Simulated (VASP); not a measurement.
Wanted: the native input for a VASP 6.6.1 run.

| Property | Result |
| --- | --- |
| Task | single point |
| Functional | PBE |
| Potentials or basis | VASP PAW PBE potentials, release 64 (Ta_pv, N) |
| Cutoff | 520 eV |
| k mesh | 10 × 10 × 1 |
| Occupations | gaussian, width 0.1 eV |
| Spin | no spin polarisation |
| Dipole correction | yes |
| Further INCAR settings | ALGO = Normal; EDIFF = 1e-06; NBANDS = 27 |

The structure of Ta3N lies in POSCAR:

```
Ta3N
1.0
    2.8743098524      0.0000000000      0.0000000000
   -0.9581032841      2.7099253172      0.0000000000
    0.0000000000      0.0000000000     20.0266897040
Ta N
3 1
Direct
    0.5000000000      0.5000000000      0.1997334587
    0.0000000000      0.0000000000      0.3127671377
    0.5000000000      0.5000000000      0.4257663064
    0.5000000000      0.8333333333      0.5000714106
```

One way to write it, as run:

INCAR

```
PREC = Accurate ; ENCUT = 520
EDIFF = 1E-6 ; ISMEAR = 0
SIGMA = 0.1 ; LREAL = False
LASPH = True ; NELM = 80
ALGO = Normal ; ISIF = 2
LWAVE = False ; LCHARG = True
LDIPOL = True ; IDIPOL = 3
DIPOL = 0.5 0.5 0.360 ; GGA = PE
LELF = True ; LVHAR = True
LVACPOTAV = True ; NBANDS = 27
```

KPOINTS

```
Automatic mesh
0
Gamma
  10 10 1
```

Potentials or basis: VASP PAW PBE potentials, release 64 (Ta_pv, N).

Run with:

```console
$ cat potpaw_PBE.64/Ta_pv/POTCAR potpaw_PBE.64/N/POTCAR > POTCAR
$ mpirun -np 1 vasp_std > vasp.out
```

It gave:

```
Largest force          : 3.045 eV/Å
Band gap on the k mesh : zero (bands 19 and 20 overlap by 0.46 eV)
```

Caveat: spin-orbit coupling is left out, which moves the levels of the heavy elements.

It took 8.6 min on 1 thread of Intel(R) Xeon(R) 6975P-C (Granite Rapids), on a shared host, peak memory 0.37 GiB.
